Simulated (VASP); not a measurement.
# H6C2S in VASP: a series of runs

Runs on H6C2S. Level: LDA. Tasks: single point.

Program: VASP 6.6.1. These are calculated values, not measurements. Logs are shortened: lines on timing, memory, paths and dates and some standing lists are left out, and cuts for length are marked.

### Step 1. The cell of the first run

The cell holds an amorphous packing of atoms, 27 atoms: a = 7.767 Å, b = 7.767 Å, c = 7.767 Å, α = 90.00°, β = 90.00°, γ = 90.00°.

### Step 2. Single point, LDA

File INCAR:

```
SYSTEM = H6C2S
PREC     = Accurate       ! precision mode
ENCUT    = 520            ! plane-wave cutoff, eV
EDIFF    = 1E-6           ! SCF threshold, eV
ISMEAR   = -1             ! smearing method
SIGMA    = 0.02           ! smearing width, eV
LREAL    = Auto         
LASPH    = .TRUE.         ! aspherical terms in the spheres
NELM     = 80             ! most SCF steps
ALGO     = Normal         ! electronic algorithm
ISIF     = 2              ! what is computed and relaxed
LWAVE    = .FALSE.        ! write WAVECAR
LCHARG   = .FALSE.        ! write CHGCAR
GGA      = CA             ! functional
NBANDS   = 49             ! bands
```

File KPOINTS:

```
regular mesh
0
G
  1 1 1
  0 0 0
```

File POSCAR:

```
H6C2S
1.0
    7.7672530000      0.0000000000      0.0000000000
    0.0000000000      7.7672530000      0.0000000000
    0.0000000000      0.0000000000      7.7672530000
S H C
3 18 6
Direct
    0.1069250702     -0.0101682443      0.0992849373
    0.6632431765      0.2724068489      0.2234706066
    0.1204134651      0.6640594616      0.7152465444
    0.0936137276      0.0078256575      0.2729887354
    0.1131662366      0.1627205912      0.0781982095
    0.7130282154      0.1068145400      0.1988568637
    0.5015525331      0.2342099023      0.1683587831
    0.2767179319      0.5895179946      0.6985333902
    0.0417660212      0.5077556557      0.7291558638
    0.5310914839      1.0338208323      0.7635345592
    0.5090427985      0.9177720667      0.5544122900
    0.7454249728      0.8192800718      0.8622542984
    0.7243847430      0.7005108068      0.6550933457
    0.8607952833      0.1579287906      0.8542270871
    0.7405075195      0.2357214777      0.6597187740
    1.1312032337      0.1581120922      0.6832152030
    1.0076647014      0.2386665647      0.4917315777
    0.3562615105      0.5989568170      0.3501031260
    0.5517642459      0.6634468140      0.4727412329
    0.4703786195      0.7496455581      0.0917557661
    0.6647569201      0.8161329423      0.2182257110
    0.5688788975      0.9251237761      0.6828116619
    0.6827813740      0.8095666665      0.7360527317
    0.8634337202      0.1987992356      0.7182466089
    1.0075027592      0.1993825433      0.6274905778
    0.4806657746      0.6657055782      0.3513051896
    0.5410648647      0.7472157586      0.2139952252
```

Potentials or basis: VASP PAW LDA potentials, release 64 (S, H, C).

Launch:

```bash
> cat potpaw_LDA.64/S/POTCAR potpaw_LDA.64/H/POTCAR potpaw_LDA.64/C/POTCAR > POTCAR
> mpirun -np 1 vasp_gam > vasp.out
```

OUTCAR:

```text
SYSTEM = H6C2S
   PREC = Accurate
   ENCUT = 520
   EDIFF = 1E-6
   ISMEAR = -1
   LREAL = Auto
   LASPH = .TRUE.
   NELM = 80
   ISIF = 2
   GGA = CA

 ion  position               nearest neighbor table
   1  0.107  0.990  0.099-   5 1.35   4 1.36
   2  0.663  0.272  0.223-   6 1.36   7 1.36
   3  0.120  0.664  0.715-   8 1.35   9 1.36
   4  0.094  0.008  0.273-   1 1.36
   5  0.113  0.163  0.078-   1 1.35
   6  0.713  0.107  0.199-   2 1.36
   7  0.502  0.234  0.168-   2 1.36
   8  0.277  0.590  0.699-   3 1.35
   9  0.042  0.508  0.729-   3 1.36
[... 10 lines left out ...]
  20  0.470  0.750  0.092-  27 1.10
  21  0.665  0.816  0.218-  27 1.10
  22  0.569  0.925  0.683-  10 1.09  11 1.10  23 1.33
  23  0.683  0.810  0.736-  12 1.10  13 1.10  22 1.33
  24  0.863  0.199  0.718-  15 1.10  14 1.10  25 1.32
  25  0.008  0.199  0.627-  17 1.10  16 1.10  24 1.32
  26  0.481  0.666  0.351-  19 1.09  18 1.10  27 1.33
  27  0.541  0.747  0.214-  20 1.10  21 1.10  26 1.33

  LATTYP: Found a simple cubic cell.
 ALAT       =     7.7672530000

  Lattice vectors:

 A1 = (   7.7672530000,   0.0000000000,   0.0000000000)
 A2 = (   0.0000000000,   7.7672530000,   0.0000000000)
 A3 = (   0.0000000000,   0.0000000000,   7.7672530000)

Analysis of symmetry for initial positions (statically):
=====================================================================
 Subroutine PRICEL returns:
 Original cell was already a primitive cell.

 Routine SETGRP: Setting up the symmetry group for a
 simple cubic supercell.

 Subroutine GETGRP returns: Found  1 space group operations
 (whereof  1 operations were pure point group operations)
 out of a pool of 48 trial point group operations.

The static configuration has the point symmetry C_1 .

Analysis of symmetry for dynamics (positions and initial velocities):
=====================================================================
 Subroutine PRICEL returns:
 Original cell was already a primitive cell.

 Routine SETGRP: Setting up the symmetry group for a
 simple cubic supercell.

 Subroutine GETGRP returns: Found  1 space group operations
 (whereof  1 operations were pure point group operations)
 out of a pool of 48 trial point group operations.

The dynamic configuration has the point symmetry C_1 .

 Subroutine INISYM returns: Found  1 space group operations
 (whereof  1 operations are pure point group operations),
 and found     1 'primitive' translations

----------------------------------------------------------------------------------------

                                     Primitive cell

  volume of cell :     468.6001

  direct lattice vectors                    reciprocal lattice vectors
     7.767253000  0.000000000  0.000000000     0.128745645  0.000000000  0.000000000
     0.000000000  7.767253000  0.000000000     0.000000000  0.128745645  0.000000000
     0.000000000  0.000000000  7.767253000     0.000000000  0.000000000  0.128745645

  length of vectors
     7.767253000  7.767253000  7.767253000     0.128745645  0.128745645  0.128745645

  position of ions in fractional coordinates (direct lattice)
     0.106925070  0.989831756  0.099284937
     0.663243177  0.272406849  0.223470607
     0.120413465  0.664059462  0.715246544
     0.093613728  0.007825657  0.272988735
     0.113166237  0.162720591  0.078198210
     0.713028215  0.106814540  0.198856864
[... 19 lines left out ...]
     0.480665775  0.665705578  0.351305190
     0.541064865  0.747215759  0.213995225

  ion indices of the primitive-cell ions
   primitive index   ion index
                 1           1
                 2           2
                 3           3
                 4           4
                 5           5
                 6           6
[... 19 lines left out ...]
                26          26
                27          27

----------------------------------------------------------------------------------------

 KPOINTS: regular mesh

Automatic generation of k-mesh.
 Grid dimensions read from file:
 generate k-points for:    1    1    1

 Generating k-lattice:

  Cartesian coordinates                     Fractional coordinates (reciprocal lattice)
     0.128745645  0.000000000  0.000000000     1.000000000  0.000000000  0.000000000
     0.000000000  0.128745645  0.000000000     0.000000000  1.000000000  0.000000000
     0.000000000  0.000000000  0.128745645     0.000000000  0.000000000  1.000000000

  Length of vectors
     0.128745645  0.128745645  0.128745645

  Shift w.r.t. Gamma in fractional coordinates (k-lattice)
     0.000000000  0.000000000  0.000000000

 Subroutine IBZKPT returns following result:
 ===========================================

 Found      1 irreducible k-points:

 Following reciprocal coordinates:
            Coordinates               Weight
  0.000000  0.000000  0.000000      1.000000
   k-points           NKPTS =      1   k-points in BZ     NKDIM =      1   number of bands    NBANDS=     49
   number of dos      NEDOS =    301   number of ions     NIONS =     27
   total plane-waves  NPLWV = 216000
   dimension x,y,z NGX =    60 NGY =   60 NGZ =   60
   dimension x,y,z NGXF=   120 NGYF=  120 NGZF=  120
   ions per type =               3  18   6
   NGX,Y,Z   is equivalent  to a cutoff of  12.84, 12.84, 12.84 a.u.
   NGXF,Y,Z  is equivalent  to a cutoff of  25.68, 25.68, 25.68 a.u.
 SYSTEM =  H6C2S
   PREC   = accura    normal or accurate (medium, high low for compatibility)
   ISTART =      0    job   : 0-new  1-cont  2-samecut
   ICHARG =      2    charge: 1-file 2-atom 10-const
   ISPIN  =      1    spin polarized calculation?
   LNONCOLLINEAR =      F non collinear calculations
   LSORBIT =      F    spin-orbit coupling
   LASPH  =      T    aspherical Exc in radial PAW
   ENCUT  =  520.0 eV  38.22 Ry    6.18 a.u.  14.44 14.44 14.44*2*pi/ulx,y,z
   NELM   =     80;   NELMIN=  2; NELMDL= -5     # of ELM steps
   EDIFF  = 0.1E-05   stopping-criterion for ELM
   LREAL  =      T    real-space projection
   EDIFFG = 0.1E-04   stopping-criterion for IOM
   NSW    =      0    number of steps for IOM
   IBRION =     -1    ionic relax: 0-MD 1-quasi-New 2-CG
   NFREE  =      0    steps in history (QN), initial steepest desc. (CG)
   ISIF   =      2    stress and relaxation
   ISYM   =      2    0-nonsym 1-usesym 2-fastsym
   POTIM  = 0.5000    time-step for ionic-motion
   TEBEG  =    0.0;   TEEND  =   0.0 temperature during run
   PSTRESS=    0.0 pullay stress
   NELECT =      60.0000    total number of electrons
   NUPDOWN=      -1.0000    fix difference up-down
   EMIN   =  10.00;   EMAX   =-10.00  energy-range for DOS
   EFERMI =   0.00;   METHOD = LEGACY
   ISMEAR =    -1;   SIGMA  =   0.02  broadening in eV -4-tet -1-fermi 0-gaus
   EFERMI_NEDOS =   21; number of points for ismear=-14 and -15
   IALGO  =     38    algorithm
   IMIX   =      4    mixing-type and parameters
     AMIX     =   0.40;   BMIX     =  1.00
     AMIX_MAG =   1.60;   BMIX_MAG =  1.00
  volume/ion in A,a.u.               =      17.36       117.12
  Fermi-wavevector in a.u.,A,eV,Ry     =   0.825134  1.559277  9.263473  0.680846
  Thomas-Fermi vector in A             =   1.936940
   LORBIT       =      0    0 simple, 1 ext, 2 COOP (PROOUT), +10 PAW based schemes
   GGA     = CA    functional components
   LHFCALC =     F    Hartree Fock is set to
   AEXX    =    0.0000 exact exchange contribution
   IVDW    =     0    specifies the selected vdW correction
   LEPSILON=     F    determine dielectric tensor
   LRPA    =     F    only Hartree local field effects (RPA)
 non-spin polarized calculation
  energy-cutoff  :      520.00
  volume of cell :      468.60
 maximum number of plane-waves:      6279
 NGX is ok and might be reduce to    60
   NGX = 29   NGY = 29   NGZ = 29

 number of electron      59.9999999 magnetization

 Free energy of the ion-electron system (eV)
  ---------------------------------------------------
  ext. energy  EPLUGINS =         0.00000000
  ---------------------------------------------------
  free energy    TOTEN  =      -135.59291254 eV

  energy without entropy =     -135.59291254  energy(sigma->0) =     -135.59291254

 E-fermi :  -2.9358     XC(G=0):  -5.9990

 val. band max:       -3.4324600022   @ k =   0.0000   0.0000   0.0000
 cond. band min:       0.6852200123   @ k =   0.0000   0.0000   0.0000
 fundamental gap:      4.1176800145
 Fermi energy:        -2.9357661746

 k-point     1 :       0.0000    0.0000    0.0000
  band No.  band energies     occupation
      1     -16.2236      2.00000
      2     -16.0735      2.00000
      3     -15.9176      2.00000
      4     -15.8521      2.00000
      5     -15.6496      2.00000
      6     -15.4957      2.00000
[... 34 lines left out ...]
     41       3.3756      0.00000
     42       3.5510      0.00000
 [bands above 42 left out]

------------------------ aborting loop because EDIFF is reached ----------------------------------------

  FORCE on cell =-STRESS in cart. coord.  units (eV):
  Direction    XX          YY          ZZ          XY          YZ          ZX
  --------------------------------------------------------------------------------------
  -------------------------------------------------------------------------------------
  Total       -1.6101800     -1.0646219     -1.7621223      0.1384453      0.1821906     -0.0799060
  in kB       -5.5053211     -3.6400188     -6.0248226      0.4733544      0.6229229     -0.2732045
  external PRESSURE =      -5.0567209 kB  Pullay stress =       0.0000000 kB

 VOLUME and BASIS-vectors are now :
 -----------------------------------------------------------------------------
  energy-cutoff  :      520.00
  volume of cell :      468.60
      direct lattice vectors                 reciprocal lattice vectors
     7.767253000  0.000000000  0.000000000     0.128745645  0.000000000  0.000000000
     0.000000000  7.767253000  0.000000000     0.000000000  0.128745645  0.000000000
     0.000000000  0.000000000  7.767253000     0.000000000  0.000000000  0.128745645

 POSITION                                       TOTAL-FORCE (eV/Angst)
 -----------------------------------------------------------------------------------
      0.83051      7.68827      0.77117        -0.049845      0.005528      0.100628
      5.15158      2.11585      1.73575        -0.090555     -0.123648     -0.099907
      0.93528      5.15792      5.55550        -0.016423     -0.108488      0.051150
      0.72712      0.06078      2.12037         0.022782     -0.014763     -0.095506
      0.87899      1.26389      0.60739        -0.050703      0.030379     -0.012178
      5.53827      0.82966      1.54457         0.055128      0.032696      0.016753
[... 19 lines left out ...]
      3.73345      5.17070      2.72868        -0.015964      0.028085     -0.166410
      4.20259      5.80381      1.66216        -0.060552     -0.049203      0.012634
 -----------------------------------------------------------------------------------
    total drift:                               -0.010204      0.010217     -0.010694

  FREE ENERGIE OF THE ION-ELECTRON SYSTEM (eV)
  ---------------------------------------------------
  free  energy   TOTEN  =      -135.5929125414 eV

  energy  without entropy=     -135.5929125414  energy(sigma->0) =     -135.59291254
```

Wall time 52 s (1 thread of AMD EPYC 7R13, shared host); peak memory 0.31 GiB.

What came out:

```yaml
Free_energy: -135.5929 eV
Pressure: -0.5 GPa
Largest_force: 0.253 eV/Å
Band_gap_on_the_k_mesh: 4.12 eV
```

Forces in eV/Å, atoms in the order of the input:
```
S   -0.050  0.006  0.101
S   -0.091 -0.124 -0.100
S   -0.016 -0.108  0.051
H    0.023 -0.015 -0.096
H   -0.051  0.030 -0.012
H    0.055  0.033  0.017
H    0.127  0.074  0.081
H    0.015 -0.001  0.006
H    0.056  0.092 -0.061
H   -0.022  0.071  0.131
H    0.045 -0.018  0.122
H   -0.008 -0.017  0.044
H   -0.054  0.129  0.055
H   -0.002  0.060 -0.164
H   -0.017  0.038 -0.006
H   -0.092  0.030 -0.071
H    0.028  0.024  0.006
H   -0.018 -0.006 -0.028
H    0.040 -0.062  0.034
H    0.014  0.049  0.033
H   -0.042 -0.041  0.000
C    0.007 -0.213 -0.136
C   -0.033  0.027 -0.048
C   -0.023 -0.048  0.226
C    0.184  0.011 -0.033
C   -0.016  0.028 -0.166
C   -0.061 -0.049  0.013
```

Levels at points of the mesh, in eV from the valence-band top:
```tsv
k point	band 28	band 29	band 30	band 31	band 32	band 33
(0.00, 0.00, 0.00)	-0.31	-0.14	0.00	4.12	4.58	4.70
```

Caveat: the k points lie up to 0.81 Å⁻¹ apart.

### Step 3. Single point, LDA

File INCAR:

```
SYSTEM = H6C2S
PREC = Accurate ; ENCUT = 520
EDIFF = 1E-6 ; ISMEAR = -1
SIGMA = 0.02 ; LREAL = Auto
LASPH = .TRUE. ; NELM = 100
ALGO = Normal ; ISIF = 2
LWAVE = .FALSE. ; LCHARG = .FALSE.
GGA = CA ; NBANDS = 49
```

File KPOINTS:

```
Automatic mesh
0
G
  1 1 1
  0 0 0
```

File POSCAR:

```
H6C2S
1.0
    7.7672530000      0.0000000000      0.0000000000
    0.0000000000      7.7672530000      0.0000000000
    0.0000000000      0.0000000000      7.7672530000
S H C
3 18 6
Direct
    0.0882680144     -0.0031413937      0.0840966555
    0.6702369551      0.2868710469      0.2301328410
    0.1060220389      0.6667994463      0.7276575129
    0.1230679624      0.0559657320      0.2502944091
    0.1101418996      0.1631851055      0.0171746691
    0.6696704742      0.1192570913      0.1991437642
    0.4902247938      0.2873602804      0.2390935380
    0.2552511165      0.5974441672      0.6670955613
    0.0161575785      0.5137852469      0.6906173907
    0.5489328080      1.0127132462      0.7536641333
    0.4815215881      0.9166818694      0.5517909614
    0.7256877045      0.7774563285      0.8342460327
    0.7015221469      0.6650871293      0.6229229304
    0.8978850052      0.1149569867      0.8372844299
    0.7464157534      0.2144258723      0.6770089760
    1.1325368184      0.1712960811      0.6571563975
    0.9956801974      0.2836652804      0.4831566578
    0.3521579637      0.6252274775      0.3570116745
    0.5794712751      0.5877882438      0.4258648457
    0.4800796369      0.8374904229      0.1299944781
    0.6983163803      0.7943220081      0.2259872313
    0.5693776165      0.9124718868      0.6574911362
    0.6707905613      0.7801986108      0.6991146033
    0.8747751618      0.1873764122      0.7134826173
    1.0070484378      0.2192152103      0.6102414843
    0.4891562049      0.6631688191      0.3431328940
    0.5613181391      0.7659078441      0.2294891128
```

Potentials or basis: VASP PAW LDA potentials, release 64 (S, H, C).

Launch:

```bash
> cat potpaw_LDA.64/S/POTCAR potpaw_LDA.64/H/POTCAR potpaw_LDA.64/C/POTCAR > POTCAR
> mpirun -np 1 vasp_gam > vasp.out
```

Wall time 59 s (1 thread of AMD EPYC 7R13, shared host); peak memory 0.31 GiB.

Results (log left out):

| Property | Result |
| --- | --- |
| Free energy | -135.0783 eV |
| Pressure | -1.1 GPa |
| Largest force | 2.257 eV/Å |
| Band gap on the k mesh | 3.97 eV |

Forces in eV/Å, atoms in the order of the input:
```
S    0.345  1.235  0.436
S   -1.063  0.628  0.134
S   -0.254 -0.947 -0.287
H   -0.219 -0.292 -0.764
H   -0.127 -0.942  0.385
H    0.124 -0.784 -0.104
H    1.055  0.110 -0.049
H   -0.176  0.094  0.126
H    0.527  0.829  0.231
H    0.033  0.174  0.161
H   -0.092  0.004 -1.183
H   -0.020  0.138 -1.009
H   -0.227  0.237 -0.159
H   -0.355  0.525 -0.731
H   -1.326  0.420 -0.239
H    0.068  0.326 -0.450
H    0.002 -0.223  0.364
H    0.276  0.466 -0.313
H   -0.515  0.313 -0.071
H    0.583 -0.499  0.816
H    0.337 -0.175  0.100
C    0.247 -0.809  1.203
C    0.124  0.345  1.310
C    1.304 -0.805  0.610
C    0.241 -0.162  0.267
C    0.541 -1.343  0.536
C   -1.433  1.137 -1.322
```

Stress tensor (GPa, compression positive):
```
-0.92  0.02  0.03
 0.02 -1.17  0.54
 0.03  0.54 -1.21
```

Levels at points of the mesh, in eV from the valence-band top:
```
           k point  band 27  band 28  band 29  band 30  band 31  band 32  band 33  band 34
(0.00, 0.00, 0.00)    -0.49    -0.41    -0.22     0.00     3.97     4.48     4.59     4.69
```

Caveat: the k points lie up to 0.81 Å⁻¹ apart.

(Part 1 of 2 ends here.)
